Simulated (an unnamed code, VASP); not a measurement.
## One calculation of Y, two programs

```
Y
1.0
     0.00000    3.51694    3.51694
     3.51694    0.00000    3.51694
     3.51694    3.51694    0.00000
Y
2
Cartesian
  3.5169 3.5169 3.5169
  5.2754 5.2754 5.2754
```

Alike in both runs: functional PBE; k mesh 10 × 10 × 10; occupations gaussian, width 0.1 eV; no spin polarisation.

The unnamed code relaxed the structure, and its values are those at the end. VASP's run is a single point on that final structure, the one shown.

|  | VASP | unnamed code |
| --- | --- | --- |
| version | VASP 6.6.1 | unnamed code |
| potentials or method | VASP PAW PBE potentials, release 64 (Y_sv) | scalar-relativistic, plane waves, PAW |
| plane-wave cutoff (eV) | 500 | 420 |
| valence electrons in the cell | 22 | 22 |

|  | VASP | unnamed code | unnamed code less VASP |
| --- | --- | --- | --- |
| gap on the k mesh at the Fermi level (eV) | none | none | - |
| pressure (GPa) | 0.0 | 0.0 | +0.01 |

A gap of «none» marks a metal or a gap that the smearing closes.
